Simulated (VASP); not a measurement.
## Cs7Pb2Br12 (a cell with a defect): single point with PBE

The system is Cs7Pb2Br12 (a cell with a defect).

```
Cs Pb Br
1.0
     6.86500    3.96351    5.77333
    -6.86500    3.96351    5.77333
     0.00000   -7.92702    5.77333
Cs Pb Br
7 2 12
Cartesian
  0.6884 3.0457 14.3788
  -2.3850 -3.3581 8.3956
  3.1498 1.4580 10.5003
  2.0487 -2.6030 6.2182
  3.0684 4.6862 8.0756
  1.0081 0.7703 3.4632
  -1.5050 -4.1115 12.5763
  -0.0736 -1.1826 -1.2148
  -0.6267 0.6434 9.8353
  -2.4161 -5.5809 5.1575
  6.0195 2.0743 8.1370
  -4.6775 4.0340 5.6168
  1.5853 1.8824 6.9077
  -0.7418 -0.3875 7.4851
  -3.7595 2.0899 9.0360
  5.2979 5.2153 10.5691
  -5.4215 -4.1958 7.8086
  4.0909 -4.9572 9.2757
  -2.5219 -0.9889 10.4395
  0.7103 3.8811 10.6728
  0.7195 -2.2462 10.3475
```

```
Program                : VASP 6.6.1
Task                   : single point
Functional             : PBE
Potentials or basis    : VASP PAW PBE potentials, release 64 (Cs_sv, Pb_d, Br)
Cutoff                 : 400 eV
k mesh                 : 1 × 1 × 1
Occupations            : fermi-dirac, width 0.05 eV
Spin                   : no spin polarisation
Dipole correction      : no
Charge                 : -1
Further INCAR settings : ALGO = Normal; EDIFF = 1e-06; NBANDS = 104; NELECT = 176.0
```

The largest force is 2.317 eV/Å.

Forces in eV/Å, atoms in the order of the input:
```
Cs  -0.120  0.177  0.049
Cs   0.820 -0.644 -0.113
Cs   0.255 -0.078 -0.370
Cs  -0.059  0.061  0.773
Cs   0.118 -0.194 -0.539
Cs   1.515  0.195 -0.646
Cs   0.271  0.329  0.417
Pb  -0.524 -0.227  0.174
Pb   1.075  0.521  0.467
Br   0.703  0.275  0.198
Br  -0.302 -0.025 -0.210
Br   0.087  0.523  0.254
Br   0.445  0.087  0.340
Br  -0.354 -0.939 -1.229
Br   0.532 -0.111 -0.146
Br  -1.695  0.341 -0.093
Br  -0.925 -0.012 -0.183
Br   0.016 -0.212 -0.383
Br  -1.793 -0.490  1.383
Br  -0.153  0.146  0.021
Br   0.091  0.275 -0.165
```

Levels at points of the mesh, in eV from the Fermi level:
| k point | band 86 | band 87 | band 88 | band 89 | band 90 | band 91 |
| --- | --- | --- | --- | --- | --- | --- |
| (0.00, 0.00, 0.00) | -1.51 | -1.36 | -1.18 | 1.21 | 1.44 | 1.78 |

It took 110 s on 1 thread of Intel(R) Xeon(R) Processor (Emerald Rapids), with other jobs on the host, peak memory 0.59 GiB.

Caveat: the k points lie up to 0.64 Å⁻¹ apart; the cell carries a net charge on a neutralising background, which shifts energy and pressure; the cell is charged against a uniform background, so pressure and absolute levels hang on convention; the atoms stand as in a frame of molecular dynamics; spin-orbit coupling is left out, which moves the levels of the heavy elements.
